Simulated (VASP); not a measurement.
Here is a VASP 6.6.1 calculation.

Contents of INCAR:

```
PREC = Accurate
ENCUT = 500
EDIFF = 1E-7
ISMEAR = 0
SIGMA = 0.1
LREAL = F
LASPH = T
NELM = 120
ALGO = Normal
ISIF = 3
LWAVE = F
LCHARG = F
GGA = PE
IBRION = 2
NSW = 90
EDIFFG = -0.04
GGA_COMPAT = F
NELMIN = 4
```

File KPOINTS:

```
regular mesh
0
Gamma
  3 3 6
```

Contents of POSCAR:

```
Zn2S
1.0
    6.3149419028      0.0000000000      0.0000000000
   -3.1574709515      5.4689001113      0.0000000000
    0.0000000000      0.0000000000      3.6931184951
Zn S
6 3
Direct
    0.2560050000      0.0000000000      0.0000000000
    0.7439950000      0.7439950000      0.0000000000
    0.0000000000      0.2560050000      0.0000000000
    0.5890050000      0.0000000000      0.5000000000
    0.4109950000      0.4109950000      0.5000000000
    0.0000000000      0.5890050000      0.5000000000
    0.3333333333      0.6666666667      0.0000000000
    0.6666666667      0.3333333333      0.0000000000
    0.0000000000      0.0000000000      0.5000000000
```

Potentials or basis: VASP PAW PBE potentials, release 64 (Zn, S).

Launch:

```console
$ cat potpaw_PBE.64/Zn/POTCAR potpaw_PBE.64/S/POTCAR > POTCAR
$ mpirun -np 1 vasp_std > vasp.out
```

Problem. Predict the space group after relaxing (to 0.1 Å).

Solution. P-62m (No. 189).

Problem. Predict the band gap on the k mesh.

Solution. Zero (bands 45 and 46 overlap by 1.44 eV).

Problem. What does it give for the relaxed cell?

Solution. a = 7.078 Å, b = 7.078 Å, c = 3.663 Å, α = 90.00°, β = 90.00°, γ = 120.00°.

Problem. What does it give for the relaxed volume?

Solution. 17.66 Å³/atom.

Forces on the atoms (eV/Å):
```
Zn  -0.008  0.000  0.000
Zn   0.004  0.007  0.000
Zn   0.004 -0.007  0.000
Zn   0.037  0.000  0.000
Zn  -0.019 -0.032  0.000
Zn  -0.019  0.032  0.000
S    0.000  0.000  0.000
S    0.000  0.000  0.000
S    0.000  0.000  0.000
```

Caveat: the k points lie up to 0.34 Å⁻¹ apart in the final cell, too coarse for converged energies and pressures of a metal; the volume moved by over 15 % at a fixed basis, so the end points are rough.

Cost: the PBE cell relaxation behind this (9 atoms in its input) took 30 min of wall time on one MPI rank of Intel Xeon 8259CL. The host was shared with other jobs, which can slow a run.
